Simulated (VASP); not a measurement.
Write the native input for VASP 6.6.1 that does the following.

| Quantity | Value |
| --- | --- |
| Task | relaxation of the atoms |
| Functional | PBE |
| Potentials or basis | VASP PAW PBE potentials, release 64 (N) |
| Cutoff | 520 eV |
| k mesh | 1 × 1 × 1 |
| Occupations | fermi-dirac, width 0.01 eV |
| Spin | no spin polarisation |
| Dipole correction | no |
| Further INCAR settings | ALGO = Normal; EDIFF = 1e-07; IBRION = 2; EDIFFG = -0.003; NSW = 100 |

The structure of N2 lies in POSCAR:

```
N
1.0
    9.0000000000      0.0000000000      0.0000000000
    0.0000000000      9.2000000000      0.0000000000
    0.0000000000      0.0000000000     10.1000000000
N
2
Direct
    0.5000000000      0.5000000000      0.4455445500
    0.5000000000      0.5000000000      0.5544554500
```

The input as run:

INCAR

```
SYSTEM = N
PREC = Accurate
ENCUT = 520
EDIFF = 1E-7
ISMEAR = -1
SIGMA = 0.01
LREAL = .False.
LASPH = .True.
NELM = 120
ALGO = Normal
ISIF = 2
LWAVE = .False.
LCHARG = .False.
GGA = PE
IBRION = 2
NSW = 100
EDIFFG = -0.003
GGA_COMPAT = .False.
NELMIN = 4
```

KPOINTS

```
Automatic mesh
0
Gamma
  1 1 1
  0 0 0
```

Potentials or basis: VASP PAW PBE potentials, release 64 (N).

Run with:

```sh
$ cat potpaw_PBE.64/N/POTCAR > POTCAR
$ mpirun -np 1 vasp_gam > vasp.out
```

Run time: 5.5 min on 1 thread of Intel(R) Xeon(R) Processor (Emerald Rapids), on a shared host, peak memory 0.78 GiB.
